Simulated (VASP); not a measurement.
# Al (P6_3/mmc) in VASP: relaxation of cell and atoms with LDA

Aim: the relaxation of cell and atoms of Al with LDA.

Everything below comes from runs of VASP 6.6.1. Logs are shortened: lines on timing, memory, paths and dates and some standing lists are left out, and cuts for length are marked.

**1. The cell of the first run**

The structure is hexagonal, space group P6_3/mmc (No. 194). Conventional cell: a = 2.863 Å, b = 2.863 Å, c = 4.676 Å, α = 90.00°, β = 90.00°, γ = 120.00°. Within 3.8 Å of Al (site symmetry -6m2) lie 12 Al at 2.86 Å.

This isn't the form of Al at room conditions, which is fcc.

**2. Relaxation of cell and atoms, LDA**

File INCAR:

```
SYSTEM = Al
ALGO = Normal ; EDIFF = 1E-7
EDIFFG = -0.002 ; ENCUT = 500
GGA_COMPAT = .FALSE. ; IBRION = 2
ISIF = 3 ; ISMEAR = 0
LASPH = .TRUE. ; LCHARG = .FALSE.
LREAL = .FALSE. ; LWAVE = .FALSE.
NELM = 120 ; NELMIN = 4
NSW = 100 ; PREC = Accurate
SIGMA = 0.1
```

File KPOINTS:

```
k-points
0
G
  18 18 10
  0 0 0
```

File POSCAR:

```
Al
1.0
    2.8633495052      0.0000000000      0.0000000000
   -1.4316747526      2.4797334114      0.0000000000
    0.0000000000      0.0000000000      4.6758497419
Al
2
Direct
    0.3333333333      0.6666666667      0.2500000000
    0.6666666667      0.3333333333      0.7500000000
```

Potentials or basis: VASP PAW LDA potentials, release 64 (Al).

Launch:

```sh
cat potpaw_LDA.64/Al/POTCAR > POTCAR
mpirun -np 1 vasp_std > vasp.out
```

OUTCAR:

```text
SYSTEM = Al
   EDIFF = 1E-7
   EDIFFG = -0.002
   ENCUT = 500
   IBRION = 2
   ISIF = 3
   ISMEAR = 0
   LASPH = .TRUE.
   LREAL = .FALSE.
   NELM = 120
   NELMIN = 4
   NSW = 100
   PREC = Accurate

 ion  position               nearest neighbor table
   1  0.333  0.667  0.250-   2 2.86   2 2.86   2 2.86   2 2.86   2 2.86   2 2.86
   2  0.667  0.333  0.750-   1 2.86   1 2.86   1 2.86   1 2.86   1 2.86   1 2.86

  LATTYP: Found a hexagonal cell.
 ALAT       =     2.8633495052
 C/A-ratio  =     1.6330000000

  Lattice vectors:

 A1 = (   2.8633495052,   0.0000000000,   0.0000000000)
 A2 = (  -1.4316747526,   2.4797334114,   0.0000000000)
 A3 = (   0.0000000000,   0.0000000000,   4.6758497419)

Analysis of symmetry for initial positions (statically):
=====================================================================
 Subroutine PRICEL returns:
 Original cell was already a primitive cell.

 Routine SETGRP: Setting up the symmetry group for a
 hexagonal supercell.

 Subroutine GETGRP returns: Found 24 space group operations
 (whereof 12 operations were pure point group operations)
 out of a pool of 24 trial point group operations.

The static configuration has the point symmetry D_3d.
 The point group associated with its full space group is D_6h.

Analysis of symmetry for dynamics (positions and initial velocities):
=====================================================================
 Subroutine PRICEL returns:
 Original cell was already a primitive cell.

 Routine SETGRP: Setting up the symmetry group for a
 hexagonal supercell.

 Subroutine GETGRP returns: Found 24 space group operations
 (whereof 12 operations were pure point group operations)
 out of a pool of 24 trial point group operations.

The dynamic configuration has the point symmetry D_3d.
 The point group associated with its full space group is D_6h.

 Subroutine INISYM returns: Found 24 space group operations
 (whereof 12 operations are pure point group operations),
 and found     1 'primitive' translations

----------------------------------------------------------------------------------------

                                     Primitive cell

  volume of cell :      33.2001

  direct lattice vectors                    reciprocal lattice vectors
     2.863349505  0.000000000  0.000000000     0.349241334  0.201634578  0.000000000
    -1.431674753  2.479733411  0.000000000     0.000000000  0.403269156  0.000000000
     0.000000000  0.000000000  4.675849742     0.000000000  0.000000000  0.213864871

  length of vectors
     2.863349505  2.863349505  4.675849742     0.403269156  0.403269156  0.213864871

  position of ions in fractional coordinates (direct lattice)
     0.333333333  0.666666667  0.250000000
     0.666666667  0.333333333  0.750000000

  ion indices of the primitive-cell ions
   primitive index   ion index
                 1           1
                 2           2

----------------------------------------------------------------------------------------

 KPOINTS: k-points

Automatic generation of k-mesh.
 Grid dimensions read from file:
 generate k-points for:   18   18   10

 Generating k-lattice:

  Cartesian coordinates                     Fractional coordinates (reciprocal lattice)
     0.019402296  0.011201921  0.000000000     0.055555556 -0.000000000  0.000000000
     0.000000000  0.022403842  0.000000000     0.000000000  0.055555556  0.000000000
     0.000000000  0.000000000  0.021386487     0.000000000  0.000000000  0.100000000

  Length of vectors
     0.022403842  0.022403842  0.021386487

  Shift w.r.t. Gamma in fractional coordinates (k-lattice)
     0.000000000  0.000000000  0.000000000

 Subroutine IBZKPT returns following result:
 ===========================================

 Found    222 irreducible k-points:

 Following reciprocal coordinates:
            Coordinates               Weight
  0.000000  0.000000  0.000000      1.000000
  0.055556 -0.000000  0.000000      6.000000
  0.111111 -0.000000  0.000000      6.000000
  0.166667  0.000000  0.000000      6.000000
  0.222222 -0.000000  0.000000      6.000000
  0.277778 -0.000000  0.000000      6.000000
[... 16 lines left out ...]
  0.333333  0.111111  0.000000     12.000000
  0.388889  0.111111  0.000000     12.000000
 [... further k-points ...]
   k-points           NKPTS =    222   k-points in BZ     NKDIM =    222   number of bands    NBANDS=      7
   number of dos      NEDOS =    301   number of ions     NIONS =      2
   total plane-waves  NPLWV =  20736
   dimension x,y,z NGX =    24 NGY =   24 NGZ =   36
   dimension x,y,z NGXF=    48 NGYF=   48 NGZF=   72
   ions per type =               2
   NGX,Y,Z   is equivalent  to a cutoff of  13.93, 13.93, 12.80 a.u.
   NGXF,Y,Z  is equivalent  to a cutoff of  27.87, 27.87, 25.60 a.u.
 SYSTEM =  Al
   PREC   = accura    normal or accurate (medium, high low for compatibility)
   ISTART =      0    job   : 0-new  1-cont  2-samecut
   ICHARG =      2    charge: 1-file 2-atom 10-const
   ISPIN  =      1    spin polarized calculation?
   LNONCOLLINEAR =      F non collinear calculations
   LSORBIT =      F    spin-orbit coupling
   LASPH  =      T    aspherical Exc in radial PAW
   ENCUT  =  500.0 eV  36.75 Ry    6.06 a.u.   5.22  5.22  8.53*2*pi/ulx,y,z
   NELM   =    120;   NELMIN=  4; NELMDL= -5     # of ELM steps
   EDIFF  = 0.1E-06   stopping-criterion for ELM
   LREAL  =      F    real-space projection
   EDIFFG = -.2E-02   stopping-criterion for IOM
   NSW    =    100    number of steps for IOM
   IBRION =      2    ionic relax: 0-MD 1-quasi-New 2-CG
   NFREE  =      1    steps in history (QN), initial steepest desc. (CG)
   ISIF   =      3    stress and relaxation
   ISYM   =      2    0-nonsym 1-usesym 2-fastsym
   POTIM  = 0.5000    time-step for ionic-motion
   TEBEG  =    0.0;   TEEND  =   0.0 temperature during run
   PSTRESS=    0.0 pullay stress
   NELECT =       6.0000    total number of electrons
   NUPDOWN=      -1.0000    fix difference up-down
   EMIN   =  10.00;   EMAX   =-10.00  energy-range for DOS
   EFERMI =   0.00;   METHOD = LEGACY
   ISMEAR =     0;   SIGMA  =   0.10  broadening in eV -4-tet -1-fermi 0-gaus
   EFERMI_NEDOS =   21; number of points for ismear=-14 and -15
   IALGO  =     38    algorithm
   IMIX   =      4    mixing-type and parameters
     AMIX     =   0.40;   BMIX     =  1.00
     AMIX_MAG =   1.60;   BMIX_MAG =  1.00
  volume/ion in A,a.u.               =      16.60       112.02
  Fermi-wavevector in a.u.,A,eV,Ry     =   0.925576  1.749084 11.655980  0.856690
  Thomas-Fermi vector in A             =   2.051445
   LORBIT       =      0    0 simple, 1 ext, 2 COOP (PROOUT), +10 PAW based schemes
   GGA     = CA    functional components
   LHFCALC =     F    Hartree Fock is set to
   AEXX    =    0.0000 exact exchange contribution
   IVDW    =     0    specifies the selected vdW correction
   LEPSILON=     F    determine dielectric tensor
   LRPA    =     F    only Hartree local field effects (RPA)
 conjugate gradient relaxation of ions
 non-spin polarized calculation
 Gauss-broadening in eV      SIGMA  =   0.10
  energy-cutoff  :      500.00
  volume of cell :       33.20
 maximum number of plane-waves:       857
 NGX is ok and might be reduce to    24

--------------------------------------- Ionic step        1  -------------------------------------------

 number of electron       6.0000000 magnetization

 Free energy of the ion-electron system (eV)
  ---------------------------------------------------
  ext. energy  EPLUGINS =         0.00000000
  ---------------------------------------------------
  free energy    TOTEN  =        -8.30055153 eV

  energy without entropy =       -8.29491724  energy(sigma->0) =       -8.29773438

------------------------ aborting loop because EDIFF is reached ----------------------------------------

  FORCE on cell =-STRESS in cart. coord.  units (eV):
  Direction    XX          YY          ZZ          XY          YZ          ZX
  --------------------------------------------------------------------------------------
  -------------------------------------------------------------------------------------
  Total       -0.5966296     -0.5966296     -0.6153539     -0.0000000      0.0000000      0.0000000
  in kB      -28.7922434    -28.7922434    -29.6958435     -0.0000000      0.0000000      0.0000000
  external PRESSURE =     -29.0934434 kB  Pullay stress =       0.0000000 kB
[... 273 lines left out ...]
  energy  without entropy=       -8.3074646257  energy(sigma->0) =       -8.31012014

--------------------------------------- Ionic step        9  -------------------------------------------

 number of electron       6.0000000 magnetization

 Free energy of the ion-electron system (eV)
  ---------------------------------------------------
  ext. energy  EPLUGINS =         0.00000000
  ---------------------------------------------------
  free energy    TOTEN  =        -8.31277978 eV

  energy without entropy =       -8.30746832  energy(sigma->0) =       -8.31012405

 E-fermi :   8.1538     XC(G=0): -10.4705

 val. band max:        8.1509705993   @ k =   0.2778   0.2222   0.5000
 cond. band min:       8.1647164695   @ k =   0.3333   0.3333   0.3000
 fundamental gap:      0.0137458702
 Fermi energy:         8.1538219840

 k-point     1 :       0.0000    0.0000    0.0000
  band No.  band energies     occupation
      1      -3.1912      2.00000
      2       3.4869      2.00000
      3       3.7502      2.00000
      4      18.8062      0.00000
      5      18.8062      0.00000
      6      19.2135      0.00000
      7      19.2135      0.00000
[... 221 lines left out ...]
 k-point    24 :       0.3889    0.1111    0.0000
  band No.  band energies     occupation
      1       1.7944      2.00000
      2       4.3834      2.00000
      3       8.1385      1.17187
      4       8.6207      0.00000
      5      10.4576      0.00000
      6      10.8231      0.00000
      7      11.9773      0.00000

 [... further k-points ...]

------------------------ aborting loop because EDIFF is reached ----------------------------------------

  FORCE on cell =-STRESS in cart. coord.  units (eV):
  Direction    XX          YY          ZZ          XY          YZ          ZX
  --------------------------------------------------------------------------------------
  -------------------------------------------------------------------------------------
  Total       -0.0007099     -0.0007099      0.0018613      0.0000000     -0.0000000      0.0000000
  in kB       -0.0356489     -0.0356489      0.0934720      0.0000000     -0.0000000      0.0000000
  external PRESSURE =       0.0073914 kB  Pullay stress =       0.0000000 kB
[... 17 lines left out ...]
  FREE ENERGIE OF THE ION-ELECTRON SYSTEM (eV)
  ---------------------------------------------------
  free  energy   TOTEN  =        -8.3127797810 eV

  energy  without entropy=       -8.3074683208  energy(sigma->0) =       -8.31012405

 reached required accuracy - stopping structural energy minimisation
```

Wall time 100 s (1 thread of Intel Xeon 8481C, shared host); peak memory 0.16 GiB.

Results:

* Free energy: -8.3128 eV
* Relaxed volume: 15.95 Å³/atom
* Relaxed cell: a = 2.829 Å, b = 2.829 Å, c = 4.602 Å, α = 90.00°, β = 90.00°, γ = 120.00°
* Space group after relaxing (to 0.1 Å): P6_3/mmc (No. 194)
* Energy gained by relaxing: 6.1 meV/atom
* Ionic steps: 9
* Pressure after relaxing: 0.0 GPa
* Band gap on the k mesh: zero (bands 3 and 4 overlap by 7.50 eV)

Step by step:
```tsv
step	energy change (eV)	largest force (eV/Å)	pressure (GPa)	volume (Å³)
1	0.0000	0.0000	-2.91	33.20
2	-0.0121	0.0000	0.34	31.77
3	-0.0122	0.0000	0.00	31.90
4	-0.0122	0.0000	-0.06	31.93
5	-0.0122	0.0000	-0.06	31.93
6	-0.0122	0.0000	-0.05	31.93
7	-0.0122	0.0000	-0.05	31.93
8	-0.0122	0.0000	0.06	31.88
9	-0.0122	0.0000	0.00	31.90
```

Final structure:
```yaml
crystal:
  lattice:
    - [2.82936, 0.00000, 0.00000]
    - [-1.41468, 2.45030, 0.00000]
    - [0.00000, 0.00000, 4.60203]
  atoms:
    - { symbol: Al, position: [0.33333, 0.66667, 0.25000] }
    - { symbol: Al, position: [0.66667, 0.33333, 0.75000] }
```
